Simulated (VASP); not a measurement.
Set up this calculation in VASP 6.6.1, as the native input.

- Task: single point
- Functional: PBEsol
- Potentials or basis: VASP PAW PBE potentials, release 64 (Sr_sv)
- Cutoff: 520 eV
- k mesh: 11 × 11 × 6
- Occupations: fermi-dirac, width 0.05 eV
- Spin: no spin polarisation
- Dipole correction: no
- Further INCAR settings: ALGO = Normal; EDIFF = 1e-06; NBANDS = 17

The structure of Sr lies in POSCAR:

```
Sr
1.0
    4.1616852561      0.0000000000      0.0000000000
   -2.0808426280      3.6041251543      0.0000000000
    0.0000000000      0.0000000000      6.8256866148
Sr
2
Direct
    0.3333333333      0.6666666667      0.2500000000
    0.6666666667      0.3333333333      0.7500000000
```

This isn't the form of Sr at room conditions, which is fcc.

One way to write it, as run:

INCAR

```
SYSTEM = Sr
ALGO = Normal ; EDIFF = 1E-6
ENCUT = 520 ; GGA = PS
ISIF = 2 ; ISMEAR = -1
LASPH = .TRUE. ; LCHARG = .FALSE.
LREAL = .FALSE. ; LWAVE = .FALSE.
NBANDS = 17 ; NELM = 60
PREC = Accurate ; SIGMA = 0.05
```

KPOINTS

```
k-points
0
G
  11 11 6
  0 0 0
```

Potentials or basis: VASP PAW PBE potentials, release 64 (Sr_sv).

Run with:

```bash
$ cat potpaw_PBE.64/Sr_sv/POTCAR > POTCAR
$ mpirun -np 1 vasp_std > vasp.out
```

It gave:

The pressure is 0.3 GPa. The band gap on the k mesh is zero (bands 10 and 11 overlap by 0.10 eV).

Caveat: the PAW data sets were made with another functional, which shifts forces and pressure a little.

Wall time 46 s on 1 thread of Intel Xeon 8481C, on a shared host, peak memory 0.27 GiB.
